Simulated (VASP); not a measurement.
# GaN (F-43m) in VASP: electric field gradients with PBE

Aim: the electric field gradients of GaN with PBE.

Program: VASP 6.6.1. These are calculated values, not measurements. Logs are shortened: lines on timing, memory, paths and dates and some standing lists are left out, and cuts for length are marked.

### 1 The cell of the first run

It takes space group F-43m (No. 216, cubic). The conventional cell has a = 4.507 Å, b = 4.507 Å, c = 4.507 Å, α = 90.00°, β = 90.00°, γ = 90.00°. Ga (site symmetry -43m) has 4 N at 1.95 Å within 2.6 Å. Within 2.6 Å of N (site symmetry -43m) lie 4 Ga at 1.95 Å.

### 2 Electric field gradients, PBE

Contents of INCAR:

```
PREC     = Accurate       # precision mode
ENCUT    = 520            # plane-wave cutoff, eV
EDIFF    = 1E-8           # SCF threshold, eV
ISMEAR   = -1             # smearing method
SIGMA    = 0.02           # smearing width, eV
LREAL    = False          # projectors in reciprocal space
LASPH    = True           # aspherical terms in the spheres
NELM     = 120            # most SCF steps
ALGO     = Normal         # electronic algorithm
ISIF     = 2              # what is computed and relaxed
LWAVE    = False          # write WAVECAR
LCHARG   = False          # write CHGCAR
GGA      = PE             # functional
LEFG     = True         
NBANDS   = 16             # bands
GGA_COMPAT= False
```

Contents of KPOINTS:

```
Automatic mesh
0
Gamma
  11 11 11
```

Contents of POSCAR:

```
GaN
1.0
    0.0000000000      2.2535006075      2.2535006075
    2.2535006075      0.0000000000      2.2535006075
    2.2535006075      2.2535006075      0.0000000000
Ga N
1 1
Direct
    0.0000000000      0.0000000000      0.0000000000
    0.2500000000      0.2500000000      0.2500000000
```

Potentials or basis: VASP PAW PBE potentials, release 64 (Ga_d, N).

Launch:

```console
cat potpaw_PBE.64/Ga_d/POTCAR potpaw_PBE.64/N/POTCAR > POTCAR
mpirun -np 1 vasp_std > vasp.out
```

OUTCAR:

```text
PREC = Accurate
   ENCUT = 520
   EDIFF = 1E-8
   ISMEAR = -1
   LREAL = False
   LASPH = True
   NELM = 120
   ISIF = 2
   GGA = PE

 ion  position               nearest neighbor table
   1  0.000  0.000  0.000-   2 1.95   2 1.95   2 1.95   2 1.95
   2  0.250  0.250  0.250-   1 1.95   1 1.95   1 1.95   1 1.95

  LATTYP: Found a face centered cubic cell.
 ALAT       =     4.5070012150

  Lattice vectors:

 A1 = (   0.0000000000,   2.2535006075,   2.2535006075)
 A2 = (   2.2535006075,   0.0000000000,   2.2535006075)
 A3 = (   2.2535006075,   2.2535006075,   0.0000000000)

Analysis of symmetry for initial positions (statically):
=====================================================================
 Subroutine PRICEL returns:
 Original cell was already a primitive cell.

 Routine SETGRP: Setting up the symmetry group for a
 face centered cubic supercell.

 Subroutine GETGRP returns: Found 24 space group operations
 (whereof 24 operations were pure point group operations)
 out of a pool of 48 trial point group operations.

The static configuration has the point symmetry T_d .

Analysis of symmetry for dynamics (positions and initial velocities):
=====================================================================
 Subroutine PRICEL returns:
 Original cell was already a primitive cell.

 Routine SETGRP: Setting up the symmetry group for a
 face centered cubic supercell.

 Subroutine GETGRP returns: Found 24 space group operations
 (whereof 24 operations were pure point group operations)
 out of a pool of 48 trial point group operations.

The dynamic configuration has the point symmetry T_d .

 Subroutine INISYM returns: Found 24 space group operations
 (whereof 24 operations are pure point group operations),
 and found     1 'primitive' translations

----------------------------------------------------------------------------------------

                                     Primitive cell

  volume of cell :      22.8877

  direct lattice vectors                    reciprocal lattice vectors
     0.000000000  2.253500607  2.253500607    -0.221877020  0.221877020  0.221877020
     2.253500607  0.000000000  2.253500607     0.221877020 -0.221877020  0.221877020
     2.253500607  2.253500607  0.000000000     0.221877020  0.221877020 -0.221877020

  length of vectors
     3.186931122  3.186931122  3.186931122     0.384302272  0.384302272  0.384302272

  position of ions in fractional coordinates (direct lattice)
     0.000000000  0.000000000  0.000000000
     0.250000000  0.250000000  0.250000000

  ion indices of the primitive-cell ions
   primitive index   ion index
                 1           1
                 2           2

----------------------------------------------------------------------------------------

 KPOINTS: Automatic mesh

Automatic generation of k-mesh.
 Grid dimensions read from file:
 generate k-points for:   11   11   11

 Generating k-lattice:

  Cartesian coordinates                     Fractional coordinates (reciprocal lattice)
    -0.020170638  0.020170638  0.020170638     0.090909091  0.000000000  0.000000000
     0.020170638 -0.020170638  0.020170638     0.000000000  0.090909091  0.000000000
     0.020170638  0.020170638 -0.020170638     0.000000000  0.000000000  0.090909091

  Length of vectors
     0.034936570  0.034936570  0.034936570

  Shift w.r.t. Gamma in fractional coordinates (k-lattice)
     0.000000000  0.000000000  0.000000000

 Subroutine IBZKPT returns following result:
 ===========================================

 Found     56 irreducible k-points:

 Following reciprocal coordinates:
            Coordinates               Weight
  0.000000  0.000000  0.000000      1.000000
  0.090909  0.000000  0.000000      8.000000
  0.181818  0.000000  0.000000      8.000000
  0.272727  0.000000  0.000000      8.000000
  0.363636  0.000000  0.000000      8.000000
  0.454545  0.000000  0.000000      8.000000
[... 16 lines left out ...]
 -0.272727  0.181818  0.000000     24.000000
 -0.181818  0.181818  0.000000     12.000000
 [... further k-points ...]
   k-points           NKPTS =     56   k-points in BZ     NKDIM =     56   number of bands    NBANDS=     16
   number of dos      NEDOS =    301   number of ions     NIONS =      2
   total plane-waves  NPLWV =  13824
   dimension x,y,z NGX =    24 NGY =   24 NGZ =   24
   dimension x,y,z NGXF=    48 NGYF=   48 NGZF=   48
   ions per type =               1   1
   NGX,Y,Z   is equivalent  to a cutoff of  12.52, 12.52, 12.52 a.u.
   NGXF,Y,Z  is equivalent  to a cutoff of  25.04, 25.04, 25.04 a.u.
 SYSTEM =  unknown system
   PREC   = accura    normal or accurate (medium, high low for compatibility)
   ISTART =      0    job   : 0-new  1-cont  2-samecut
   ICHARG =      2    charge: 1-file 2-atom 10-const
   ISPIN  =      1    spin polarized calculation?
   LNONCOLLINEAR =      F non collinear calculations
   LSORBIT =      F    spin-orbit coupling
   LASPH  =      T    aspherical Exc in radial PAW
   ENCUT  =  520.0 eV  38.22 Ry    6.18 a.u.   5.93  5.93  5.93*2*pi/ulx,y,z
   NELM   =    120;   NELMIN=  2; NELMDL= -5     # of ELM steps
   EDIFF  = 0.1E-07   stopping-criterion for ELM
   LREAL  =      F    real-space projection
   EDIFFG = 0.1E-06   stopping-criterion for IOM
   NSW    =      0    number of steps for IOM
   IBRION =     -1    ionic relax: 0-MD 1-quasi-New 2-CG
   NFREE  =      0    steps in history (QN), initial steepest desc. (CG)
   ISIF   =      2    stress and relaxation
   ISYM   =      2    0-nonsym 1-usesym 2-fastsym
   POTIM  = 0.5000    time-step for ionic-motion
   TEBEG  =    0.0;   TEEND  =   0.0 temperature during run
   PSTRESS=    0.0 pullay stress
   NELECT =      18.0000    total number of electrons
   NUPDOWN=      -1.0000    fix difference up-down
   EMIN   =  10.00;   EMAX   =-10.00  energy-range for DOS
   EFERMI =   0.00;   METHOD = LEGACY
   ISMEAR =    -1;   SIGMA  =   0.02  broadening in eV -4-tet -1-fermi 0-gaus
   EFERMI_NEDOS =   21; number of points for ismear=-14 and -15
   IALGO  =     38    algorithm
   IMIX   =      4    mixing-type and parameters
     AMIX     =   0.40;   BMIX     =  1.00
     AMIX_MAG =   1.60;   BMIX_MAG =  1.00
  volume/ion in A,a.u.               =      11.44        77.23
  Fermi-wavevector in a.u.,A,eV,Ry     =   1.511117  2.855596 31.068543  2.283473
  Thomas-Fermi vector in A             =   2.621216
   LORBIT       =      0    0 simple, 1 ext, 2 COOP (PROOUT), +10 PAW based schemes
   GGA     = PE    functional components
   LHFCALC =     F    Hartree Fock is set to
   AEXX    =    0.0000 exact exchange contribution
   IVDW    =     0    specifies the selected vdW correction
   LEPSILON=     F    determine dielectric tensor
   LRPA    =     F    only Hartree local field effects (RPA)
 non-spin polarized calculation
  energy-cutoff  :      520.00
  volume of cell :       22.89
 maximum number of plane-waves:       626
   NGX = 11   NGY = 11   NGZ = 11

 number of electron      18.0000004 magnetization

 Free energy of the ion-electron system (eV)
  ---------------------------------------------------
  ext. energy  EPLUGINS =         0.00000000
  ---------------------------------------------------
  free energy    TOTEN  =       -12.14321102 eV

  energy without entropy =      -12.14321102  energy(sigma->0) =      -12.14321102

 E-fermi :   5.6510     XC(G=0): -11.6669

 val. band max:        5.2810095909   @ k =   0.0000   0.0000   0.0000
 cond. band min:       7.0055613981   @ k =   0.0000   0.0000   0.0000
 fundamental gap:      1.7245518071
 Fermi energy:         5.6510476365

 k-point     1 :       0.0000    0.0000    0.0000
  band No.  band energies     occupation
      1     -10.6524      2.00000
      2      -8.1603      2.00000
      3      -8.1603      2.00000
      4      -8.1603      2.00000
      5      -7.8406      2.00000
      6      -7.8406      2.00000
[... 8 lines left out ...]
     15      24.1370      0.00000
     16      24.1370      0.00000
[... 419 lines left out ...]
 k-point    24 :      -0.1818    0.1818    0.0000
  band No.  band energies     occupation
      1      -9.9581      2.00000
      2      -8.0764      2.00000
      3      -8.0717      2.00000
      4      -7.8630      2.00000
      5      -7.8597      2.00000
      6      -7.5495      2.00000
[... 8 lines left out ...]
     15      22.3937      0.00000
     16      25.5063      0.00000

 [... further k-points ...]

------------------------ aborting loop because EDIFF is reached ----------------------------------------

  FORCE on cell =-STRESS in cart. coord.  units (eV):
  Direction    XX          YY          ZZ          XY          YZ          ZX
  --------------------------------------------------------------------------------------
  -------------------------------------------------------------------------------------
  Total        0.7246270      0.7246270      0.7246270      0.0000000     -0.0000000      0.0000000
  in kB       50.7250012     50.7250012     50.7250012      0.0000000     -0.0000000      0.0000000
  external PRESSURE =      50.7250012 kB  Pullay stress =       0.0000000 kB

 VOLUME and BASIS-vectors are now :
 -----------------------------------------------------------------------------
  energy-cutoff  :      520.00
  volume of cell :       22.89
      direct lattice vectors                 reciprocal lattice vectors
     0.000000000  2.253500607  2.253500607    -0.221877020  0.221877020  0.221877020
     2.253500607  0.000000000  2.253500607     0.221877020 -0.221877020  0.221877020
     2.253500607  2.253500607  0.000000000     0.221877020  0.221877020 -0.221877020

 POSITION                                       TOTAL-FORCE (eV/Angst)
 -----------------------------------------------------------------------------------
      0.00000      0.00000      0.00000        -0.000000     -0.000000     -0.000000
      1.12675      1.12675      1.12675         0.000000      0.000000      0.000000
 -----------------------------------------------------------------------------------
    total drift:                                0.000002      0.000002      0.000002

  FREE ENERGIE OF THE ION-ELECTRON SYSTEM (eV)
  ---------------------------------------------------
  free  energy   TOTEN  =       -12.1432110191 eV

  energy  without entropy=      -12.1432110191  energy(sigma->0) =      -12.14321102

 Electric field gradients (V/A^2)
---------------------------------------------------------------------
 ion       V_xx      V_yy      V_zz      V_xy      V_xz      V_yz
---------------------------------------------------------------------
   1       0.000    -0.000     0.000    -0.003    -0.003    -0.003
   2       0.000    -0.000    -0.000     0.001     0.001     0.001
---------------------------------------------------------------------

 Electric field gradients after diagonalization (V/A^2)
 (convention: |V_zz| > |V_xx| > |V_yy|)
----------------------------------------------------------------------
 ion       V_xx      V_yy      V_zz     asymmetry (V_yy - V_xx)/ V_zz
----------------------------------------------------------------------
   1       0.003     0.003    -0.005       0.000
   2      -0.001    -0.001     0.002       0.000
----------------------------------------------------------------------

           NMR quadrupolar parameters

 Cq : quadrupolar parameter    Cq=e*Q*V_zz/h
 eta: asymmetry parameters     (V_yy - V_xx)/ V_zz
 Q  : nuclear electric quadrupole moment in mb (millibarn)
----------------------------------------------------------------------
 ion       Cq(MHz)       eta       Q (mb)
----------------------------------------------------------------------
   1      -0.000       0.000       1.000
   2       0.000       0.000       1.000
----------------------------------------------------------------------
```

It took 20 s on 1 thread of Intel Xeon (Emerald Rapids), shared host; peak memory 0.15 GiB.

Results:

| Quantity | Value |
| --- | --- |
| Free energy | -12.1432 eV |
| Pressure | 5.1 GPa |
| Band gap on the k mesh | 1.72 eV |
| Largest electric field gradient by atom | under 0.05 V/Å² on every atom |

Caveat: the cell stands under pressure.
